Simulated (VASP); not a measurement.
Input of a VASP 6.6.1 run:

Contents of INCAR:

```
PREC = Accurate ; ENCUT = 400
EDIFF = 1E-6 ; ISMEAR = 0
SIGMA = 0.05 ; LREAL = F
LASPH = T ; NELM = 120
ALGO = Normal ; ISIF = 2
LWAVE = F ; LCHARG = F
LDIPOL = T ; IDIPOL = 3
DIPOL = 0.5 0.5 0.374 ; GGA = PE
IVDW = 12 ; NBANDS = 26
GGA_COMPAT = F ; NELMDL = -8
```

The input KPOINTS:

```
regular mesh
0
Gamma
  6 6 1
```

File POSCAR:

```
InAs
1.0
    4.3353547912      0.0000000000      0.0000000000
   -2.1676773956      3.7545273836      0.0000000000
    0.0000000000      0.0000000000     18.8390652132
In As
2 2
Direct
    0.3333333333      0.6666666667      0.2744049425
    0.0000000000      1.0000000000      0.5084681806
    0.6666666667      0.3333333333      0.2388653550
    0.3333333333      0.6666666667      0.4729285931
```

Potentials or basis: VASP PAW PBE potentials, release 64 (In_d, As).

Command:

```sh
$ cat potpaw_PBE.64/In_d/POTCAR potpaw_PBE.64/As/POTCAR > POTCAR
$ mpirun -np 1 vasp_std > vasp.out
```

Task: Predict the dispersion energy per atom.

Result: -0.183 eV.

Task: Predict the largest force.

Result: 0.343 eV/Å.

Forces on the atoms (eV/Å):
```
In   0.000  0.000  0.343
In   0.000  0.000 -0.093
As   0.000  0.000 -0.048
As   0.000  0.000 -0.202
```

The PBE+D3(BJ) single point behind this (4 atoms in its input) took 83 s of wall time on one MPI rank of Intel Xeon 8481C. The host was shared, so the time is rough.
